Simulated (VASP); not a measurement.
# Mg3ZnSi4P8 (P1) in VASP: further runs

The runs below take Mg3ZnSi4P8 through single point, with PBEsol.

Program: VASP 6.6.1. These are calculated values, not measurements. Logs are shortened: lines on timing, memory, paths and dates and some standing lists are left out, and cuts for length are marked.

## (1) The cell of the first run

The typed cell holds 64 atoms: a = 11.222 Å, b = 11.221 Å, c = 10.280 Å, α = 90.00°, β = 90.00°, γ = 90.00°.

## (2) Single point, PBEsol

INCAR reads:

```
PREC = Accurate ; ENCUT = 520
EDIFF = 1E-7 ; ISMEAR = -1
SIGMA = 0.05 ; LREAL = Auto
LASPH = T ; NELM = 100
ALGO = Normal ; ISIF = 2
LWAVE = F ; LCHARG = F
GGA = PS ; NBANDS = 186
ISYM = 0
```

KPOINTS reads:

```
Automatic mesh
0
Gamma
  1 1 1
  0.25 0.25 0.25
```

POSCAR reads:

```
Mg3ZnSi4P8
1.0
   11.2223614863     -0.0000656816     -0.0000141406
   -0.0000656885     11.2211913221     -0.0000141406
   -0.0000119371     -0.0000119358     10.2801591207
Zn Mg Si P
4 12 16 32
Direct
    0.0005720000      0.9996050000      0.0009980000
    0.5016080000      0.7503750000      0.2502590000
    0.2486060000      0.9997290000      0.7500710000
    0.2502760000      0.2499250000      0.5006220000
    0.9989320000      0.5013770000      0.9980310000
    0.4995180000      0.9999600000      0.0008210000
    0.5018730000      0.5011530000      0.9996180000
    0.0005750000      0.2502320000      0.2475490000
    0.9983590000      0.7486320000      0.2511610000
    0.4993780000      0.2502260000      0.2521110000
    0.2504150000      0.4980280000      0.7540300000
    0.7514140000      0.0014950000      0.7483780000
    0.7508130000      0.4991280000      0.7489590000
    0.2516080000      0.7481500000      0.4986890000
    0.7503380000      0.2505200000      0.5000400000
    0.7483800000      0.7500700000      0.5032770000
    0.0065640000      0.0031430000      0.4993880000
    0.0051150000      0.4969700000      0.5029500000
    0.4940600000      0.0007350000      0.4983320000
    0.4972570000      0.5002540000      0.4988210000
    0.2509510000      0.9987640000      0.2505950000
    0.2539480000      0.5000400000      0.2475390000
    0.7500940000      0.9984780000      0.2504290000
    0.7482950000      0.5041620000      0.2508730000
    0.2485260000      0.2437750000      0.9987380000
    0.2498760000      0.7557440000      0.0034250000
    0.7530130000      0.2474560000      0.9982950000
    0.7512710000      0.7551080000      0.9995490000
    0.0065310000      0.2443620000      0.7507490000
    0.0041000000      0.7561070000      0.7515060000
    0.4952340000      0.2469510000      0.7458530000
    0.4961210000      0.7542000000      0.7510360000
    0.1403830000      0.1163180000      0.1207110000
    0.1450230000      0.6253960000      0.1246120000
    0.6463580000      0.1255360000      0.1265830000
    0.6417810000      0.6343230000      0.1293000000
    0.1204150000      0.1246060000      0.6239810000
    0.1071570000      0.6252500000      0.6286170000
    0.6032260000      0.1238470000      0.6215230000
    0.5997620000      0.6247580000      0.6280290000
    0.3551000000      0.3714050000      0.1211600000
    0.3626840000      0.8707240000      0.1332090000
    0.8523450000      0.3781640000      0.1236090000
    0.8613710000      0.8803870000      0.1210980000
    0.3675970000      0.1117400000      0.3783030000
    0.3814090000      0.6103700000      0.3671100000
    0.8752930000      0.1047100000      0.3763730000
    0.8764070000      0.6023760000      0.3797530000
    0.1337360000      0.3905760000      0.3788880000
    0.1260090000      0.8934970000      0.3740930000
    0.6251990000      0.3968150000      0.3762860000
    0.6177270000      0.8903290000      0.3711490000
    0.1246090000      0.3527670000      0.8783100000
    0.1260780000      0.8693500000      0.8776520000
    0.6240100000      0.3501630000      0.8717920000
    0.6250800000      0.8576510000      0.8728620000
    0.3874210000      0.3706320000      0.6189040000
    0.3866350000      0.8806770000      0.6296760000
    0.8997530000      0.3705590000      0.6276380000
    0.8993190000      0.8786350000      0.6233550000
    0.3692870000      0.1370690000      0.8691840000
    0.3727900000      0.6488680000      0.8775350000
    0.8827710000      0.1374100000      0.8793680000
    0.8760630000      0.6495340000      0.8735300000
```

Potentials or basis: VASP PAW PBE potentials, release 64 (Zn, Mg, Si, P).

Run with:

```bash
> cat potpaw_PBE.64/Zn/POTCAR potpaw_PBE.64/Mg/POTCAR potpaw_PBE.64/Si/POTCAR potpaw_PBE.64/P/POTCAR > POTCAR
> mpirun -np 1 vasp_std > vasp.out
```

OUTCAR:

```text
PREC = Accurate
   ENCUT = 520
   EDIFF = 1E-7
   ISMEAR = -1
   LREAL = Auto
   LASPH = T
   NELM = 100
   ISIF = 2
   GGA = PS
   ISYM = 0

 ion  position               nearest neighbor table
   1  0.001  1.000  0.001-  33 2.39  63 2.39  54 2.39  44 2.40
   2  0.502  0.750  0.250-  42 2.39  52 2.39  36 2.39  46 2.39
   3  0.249  1.000  0.750-  61 2.39  37 2.39  58 2.39  54 2.40
   4  0.250  0.250  0.501-  57 2.38  37 2.39  45 2.39  49 2.40
   5  0.999  0.501  0.998-  43 2.51  53 2.51  64 2.51  34 2.51
   6  0.500  1.000  0.001-  56 2.50  42 2.51  61 2.52  35 2.52
[... 56 lines left out ...]
  63  0.883  0.137  0.879-  29 2.26  27 2.27   1 2.39  12 2.51
  64  0.876  0.650  0.874-  28 2.25  30 2.25   5 2.51  13 2.54

IMPORTANT INFORMATION: All symmetrisations will be switched off!
NOSYMM: (Re-)initialisation of all symmetry stuff for point group C_1.

----------------------------------------------------------------------------------------

                                     Primitive cell

  volume of cell :    1294.5626

  direct lattice vectors                    reciprocal lattice vectors
    11.222361486 -0.000065682 -0.000014141     0.089107805  0.000000522  0.000000103
    -0.000065689 11.221191322 -0.000014141     0.000000522  0.089117097  0.000000103
    -0.000011937 -0.000011936 10.280159121     0.000000123  0.000000123  0.097274759

  length of vectors
    11.222361487 11.221191322 10.280159121     0.089107805  0.089117097  0.097274759

  position of ions in fractional coordinates (direct lattice)
     0.000572000  0.999605000  0.000998000
     0.501608000  0.750375000  0.250259000
     0.248606000  0.999729000  0.750071000
     0.250276000  0.249925000  0.500622000
     0.998932000  0.501377000  0.998031000
     0.499518000  0.999960000  0.000821000
[... 56 lines left out ...]
     0.882771000  0.137410000  0.879368000
     0.876063000  0.649534000  0.873530000

  ion indices of the primitive-cell ions
   primitive index   ion index
                 1           1
                 2           2
                 3           3
                 4           4
                 5           5
                 6           6
[... 56 lines left out ...]
                63          63
                64          64

----------------------------------------------------------------------------------------

 KPOINTS: Automatic mesh

Automatic generation of k-mesh.
 Grid dimensions read from file:
 generate k-points for:    1    1    1

 Generating k-lattice:

  Cartesian coordinates                     Fractional coordinates (reciprocal lattice)
     0.089107805  0.000000522  0.000000103     1.000000000 -0.000000000 -0.000000000
     0.000000522  0.089117097  0.000000103     0.000000000  1.000000000  0.000000000
     0.000000123  0.000000123  0.097274759     0.000000000  0.000000000  1.000000000

  Length of vectors
     0.089107805  0.089117097  0.097274759

  Shift w.r.t. Gamma in fractional coordinates (k-lattice)
     0.250000000  0.250000000  0.250000000

 Subroutine IBZKPT returns following result:
 ===========================================

 Found      2 irreducible k-points:

 Following reciprocal coordinates:
            Coordinates               Weight
  0.250000  0.250000  0.250000      2.000000
 -0.250000 -0.250000  0.250000      2.000000
   k-points           NKPTS =      2   k-points in BZ     NKDIM =      2   number of bands    NBANDS=    186
   number of dos      NEDOS =    301   number of ions     NIONS =     64
   total plane-waves  NPLWV = 564480
   dimension x,y,z NGX =    84 NGY =   84 NGZ =   80
   dimension x,y,z NGXF=   168 NGYF=  168 NGZF=  160
   ions per type =               4  12  16  32
   NGX,Y,Z   is equivalent  to a cutoff of  12.44, 12.44, 12.94 a.u.
   NGXF,Y,Z  is equivalent  to a cutoff of  24.89, 24.89, 25.87 a.u.
 SYSTEM =  unknown system
   PREC   = accura    normal or accurate (medium, high low for compatibility)
   ISTART =      0    job   : 0-new  1-cont  2-samecut
   ICHARG =      2    charge: 1-file 2-atom 10-const
   ISPIN  =      1    spin polarized calculation?
   LNONCOLLINEAR =      F non collinear calculations
   LSORBIT =      F    spin-orbit coupling
   LASPH  =      T    aspherical Exc in radial PAW
   ENCUT  =  520.0 eV  38.22 Ry    6.18 a.u.  20.87 20.86 19.11*2*pi/ulx,y,z
   NELM   =    100;   NELMIN=  2; NELMDL= -5     # of ELM steps
   EDIFF  = 0.1E-06   stopping-criterion for ELM
   LREAL  =      T    real-space projection
   EDIFFG = 0.1E-05   stopping-criterion for IOM
   NSW    =      0    number of steps for IOM
   IBRION =     -1    ionic relax: 0-MD 1-quasi-New 2-CG
   NFREE  =      0    steps in history (QN), initial steepest desc. (CG)
   ISIF   =      2    stress and relaxation
   ISYM   =      0    0-nonsym 1-usesym 2-fastsym
   POTIM  = 0.5000    time-step for ionic-motion
   TEBEG  =    0.0;   TEEND  =   0.0 temperature during run
   PSTRESS=    0.0 pullay stress
   NELECT =     296.0000    total number of electrons
   NUPDOWN=      -1.0000    fix difference up-down
   EMIN   =  10.00;   EMAX   =-10.00  energy-range for DOS
   EFERMI =   0.00;   METHOD = LEGACY
   ISMEAR =    -1;   SIGMA  =   0.05  broadening in eV -4-tet -1-fermi 0-gaus
   EFERMI_NEDOS =   21; number of points for ismear=-14 and -15
   IALGO  =     38    algorithm
   IMIX   =      4    mixing-type and parameters
     AMIX     =   0.40;   BMIX     =  1.00
     AMIX_MAG =   1.60;   BMIX_MAG =  1.00
  volume/ion in A,a.u.               =      20.23       136.50
  Fermi-wavevector in a.u.,A,eV,Ry     =   1.001070  1.891748 13.634954  1.002141
  Thomas-Fermi vector in A             =   2.133468
   LORBIT       =      0    0 simple, 1 ext, 2 COOP (PROOUT), +10 PAW based schemes
   GGA     = PS    functional components
   LHFCALC =     F    Hartree Fock is set to
   AEXX    =    0.0000 exact exchange contribution
   IVDW    =     0    specifies the selected vdW correction
   LEPSILON=     F    determine dielectric tensor
   LRPA    =     F    only Hartree local field effects (RPA)
 non-spin polarized calculation
  energy-cutoff  :      520.00
  volume of cell :     1294.56
 maximum number of plane-waves:     34849
   NGX = 41   NGY = 41   NGZ = 39

 number of electron     296.0000025 magnetization

 Free energy of the ion-electron system (eV)
  ---------------------------------------------------
  ext. energy  EPLUGINS =         0.00000000
  ---------------------------------------------------
  free energy    TOTEN  =      -327.71359033 eV

  energy without entropy =     -327.71359029  energy(sigma->0) =     -327.71359031

 E-fermi :   4.8302     XC(G=0):  -9.4135

 val. band max:        3.9023835145   @ k =   0.2500   0.2500   0.2500
 cond. band min:       5.7534670819   @ k =   0.2500   0.2500   0.2500
 fundamental gap:      1.8510835674
 Fermi energy:         4.8301883662

 k-point     1 :       0.2500    0.2500    0.2500
  band No.  band energies     occupation
      1      -8.2863      2.00000
      2      -7.9762      2.00000
      3      -7.9393      2.00000
      4      -7.8107      2.00000
      5      -7.6648      2.00000
      6      -7.6544      2.00000
[... 152 lines left out ...]
    159       6.6026      0.00000
    160       6.6611      0.00000

 k-point     2 :      -0.2500   -0.2500    0.2500
  band No.  band energies     occupation
      1      -8.2855      2.00000
      2      -7.9824      2.00000
      3      -7.9380      2.00000
      4      -7.8018      2.00000
      5      -7.6786      2.00000
      6      -7.6513      2.00000
[... 152 lines left out ...]
    159       6.6220      0.00000
    160       6.6537      0.00000
 [bands above 160 left out]

------------------------ aborting loop because EDIFF is reached ----------------------------------------

  FORCE on cell =-STRESS in cart. coord.  units (eV):
  Direction    XX          YY          ZZ          XY          YZ          ZX
  --------------------------------------------------------------------------------------
  -------------------------------------------------------------------------------------
  Total        0.3237228      0.3620580      0.3672610     -3.2690730      0.3852772      0.3928220
  in kB        0.4006460      0.4480905      0.4545298     -4.0458720      0.4768270      0.4861646
  external PRESSURE =       0.4344221 kB  Pullay stress =       0.0000000 kB

 VOLUME and BASIS-vectors are now :
 -----------------------------------------------------------------------------
  energy-cutoff  :      520.00
  volume of cell :     1294.56
      direct lattice vectors                 reciprocal lattice vectors
    11.222361486 -0.000065682 -0.000014141     0.089107805  0.000000522  0.000000103
    -0.000065689 11.221191322 -0.000014141     0.000000522  0.089117097  0.000000103
    -0.000011937 -0.000011936 10.280159121     0.000000123  0.000000123  0.097274759

 POSITION                                       TOTAL-FORCE (eV/Angst)
 -----------------------------------------------------------------------------------
      0.00635     11.21676      0.01025         0.008154     -0.016695      0.007602
      5.62917      8.42007      2.57268        -0.002992     -0.002543      0.011968
      2.78987     11.21813      7.71083         0.005089      0.009164      0.017040
      2.80867      2.80443      5.14647        -0.024225     -0.009462     -0.013232
     11.21033      5.62597     10.25990         0.020271      0.024694     -0.000919
      5.60571     11.22071      0.00842         0.011757      0.022498     -0.002707
[... 56 lines left out ...]
      9.90676      1.54184      9.04003         0.017983      0.021648     -0.003572
      9.83144      7.28848      8.98001         0.012650     -0.012606     -0.017031
 -----------------------------------------------------------------------------------
    total drift:                               -0.001446      0.004968     -0.000219

  FREE ENERGIE OF THE ION-ELECTRON SYSTEM (eV)
  ---------------------------------------------------
  free  energy   TOTEN  =      -327.7135903339 eV

  energy  without entropy=     -327.7135902947  energy(sigma->0) =     -327.71359031
```

Run time: 27 min. Hardware: 1 thread of Intel Xeon 8259CL, shared host; peak memory 1.2 GiB.

Results:

```yaml
Free_energy: -327.7136 eV
Pressure: 0.0 GPa
Largest_force: 0.071 eV/Å
Band_gap_on_the_k_mesh: 1.85 eV
```

Forces on the atoms (eV/Å):
```
Zn   0.008 -0.017  0.008
Zn  -0.003 -0.003  0.012
Zn   0.005  0.009  0.017
Zn  -0.024 -0.009 -0.013
Mg   0.020  0.025 -0.001
Mg   0.012  0.022 -0.003
Mg   0.024  0.023  0.001
Mg   0.042  0.030  0.012
Mg   0.023  0.028 -0.004
Mg   0.036  0.020 -0.008
Mg   0.038  0.020 -0.004
Mg   0.012  0.019 -0.014
Mg   0.030  0.014  0.000
Mg   0.009  0.029 -0.005
Mg   0.020  0.025  0.009
Mg   0.002  0.040 -0.018
Si  -0.041 -0.039 -0.011
Si  -0.039 -0.030 -0.014
Si  -0.028 -0.028  0.005
Si  -0.040 -0.029 -0.004
Si  -0.028 -0.037 -0.003
Si  -0.052 -0.042  0.016
Si  -0.013 -0.051  0.015
Si  -0.034 -0.048 -0.013
Si  -0.049 -0.029  0.005
Si  -0.032 -0.009 -0.020
Si  -0.058 -0.021  0.004
Si  -0.053 -0.036 -0.003
Si  -0.022 -0.037  0.011
Si  -0.020 -0.031 -0.005
Si  -0.029 -0.060  0.025
Si  -0.020 -0.037 -0.005
P    0.007  0.036  0.002
P   -0.002  0.019 -0.001
P   -0.003  0.017 -0.037
P    0.026  0.001 -0.024
P    0.011  0.023  0.006
P   -0.005  0.015  0.019
P    0.007  0.010  0.016
P   -0.022  0.009  0.025
P    0.005  0.002  0.005
P    0.001  0.017  0.006
P   -0.001  0.022  0.028
P    0.006  0.022  0.012
P    0.015  0.014  0.007
P    0.018  0.015  0.014
P   -0.004 -0.020  0.022
P    0.021 -0.011  0.008
P    0.011  0.011 -0.036
P    0.012 -0.012 -0.002
P    0.010  0.001 -0.021
P    0.029  0.011  0.015
P    0.007  0.007  0.012
P    0.021  0.010  0.004
P    0.024 -0.011  0.030
P    0.017 -0.011  0.016
P    0.014  0.041  0.007
P    0.009  0.019 -0.013
P   -0.011  0.015 -0.017
P   -0.005  0.018 -0.031
P    0.035  0.003 -0.012
P    0.016 -0.014 -0.034
P    0.018  0.022 -0.004
P    0.013 -0.013 -0.017
```

Stress tensor (GPa, compression positive):
```
 0.04 -0.40  0.05
-0.40  0.04  0.05
 0.05  0.05  0.05
```

Caveat: the PAW data sets were made with another functional, which shifts forces and pressure a little; a shifted mesh leaves out Γ, where band edges can lie.

[end of part 1 of 2]
